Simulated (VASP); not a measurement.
A run of VASP 6.6.1 is set up as follows.

INCAR

```
  PREC = Accurate
  ENCUT = 520
  EDIFF = 1E-6
  ISMEAR = 0
  SIGMA = 0.15
  LREAL = False
  LASPH = True
  NELM = 80
  ALGO = Normal
  ISIF = 2
  LWAVE = False
  LCHARG = False
  GGA = PE
  NBANDS = 16
```

Contents of KPOINTS:

```
Automatic mesh
0
Gamma
  16 16 16
```

File POSCAR:

```
GaSb
1.0
   -2.7657340133      2.7657340133      1.6074500000
    2.7657340133     -2.7657340133      1.6074500000
    2.7657340133      2.7657340133     -1.6074500000
Ga Sb
1 1
Direct
    0.2500000000      0.7500000000      0.5000000000
    0.0000000000      0.0000000000      0.0000000000
```

Potentials or basis: VASP PAW PBE potentials, release 64 (Ga_d, Sb).

Launch:

```sh
$ cat potpaw_PBE.64/Ga_d/POTCAR potpaw_PBE.64/Sb/POTCAR > POTCAR
$ mpirun -np 1 vasp_std > vasp.out
```

Question: Predict the band gap on the k mesh.

Answer: Zero (bands 9 and 10 overlap by 4.69 eV).

Question: Estimate the pressure.

Answer: -0.7 GPa.

Stress tensor (GPa, compression positive):
```
-0.47  0.00  0.00
 0.00 -0.47  0.00
 0.00  0.00 -1.21
```

Caveat: spin-orbit coupling is left out, which moves the levels of the heavy elements.

Timing: the PBE single point behind this (2 atoms in its input) took 80 s on one MPI rank of Intel Xeon Platinum 8488C (Sapphire Rapids). The host was shared with other jobs.
